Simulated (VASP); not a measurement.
Write the native input for VASP 6.6.1 that does the following.

```
Task                   : single point
Functional             : PBEsol
Potentials or basis    : VASP PAW PBE potentials, release 64 (Ca_sv)
Cutoff                 : 520 eV
k mesh                 : 15 × 15 × 1
Occupations            : gaussian, width 0.1 eV
Spin                   : no spin polarisation
Dipole correction      : yes
Further INCAR settings : ALGO = Normal; EDIFF = 1e-06; NBANDS = 50
```

The structure of Ca lies in POSCAR:

```
Ca
1.0
    3.9575547800      0.0000000000      0.0000000000
   -1.9787773900      3.4273429800      0.0000000000
    0.0000000000      0.0000000000     40.5214865959
Ca
8
Direct
    0.3333333332      0.6666666663      0.2221043885
    0.0000000000      0.0000000000      0.3015031289
    0.6666666668      0.3333333332      0.3809018793
    0.0000000000      0.0000000000      0.4603006298
    0.3333333332      0.6666666663      0.5375253272
    0.0000000000      0.0000000000      0.6147648468
    0.6666666668      0.3333333332      0.6913114930
    0.0000000000      0.0000000000      0.7662277377
```

The input as run:

INCAR

```
ALGO = Normal
DIPOL = 0.5 0.5 0.497
EDIFF = 1E-6
ENCUT = 520
GGA = PS
IDIPOL = 3
ISIF = 2
ISMEAR = 0
LASPH = True
LCHARG = True
LDIPOL = True
LELF = True
LREAL = False
LVACPOTAV = True
LVHAR = True
LWAVE = False
NBANDS = 50
NELM = 100
PREC = Accurate
SIGMA = 0.1
```

KPOINTS

```
k-points
0
Gamma
  15 15 1
```

Potentials or basis: VASP PAW PBE potentials, release 64 (Ca_sv).

Run with:

```sh
$ cat potpaw_PBE.64/Ca_sv/POTCAR > POTCAR
$ mpirun -np 1 vasp_std > vasp.out
```

Results of the run:

| Item | Value |
| --- | --- |
| Largest force | 0.154 eV/Å |
| Band gap on the k mesh | zero (bands 40 and 41 overlap by 0.33 eV) |

Caveat: the PAW data sets were made with another functional, which shifts forces and pressure a little.

Wall time 29 min on 1 thread of Intel(R) Xeon(R) Platinum 8488C (Sapphire Rapids) (shared host), peak memory 0.9 GiB.
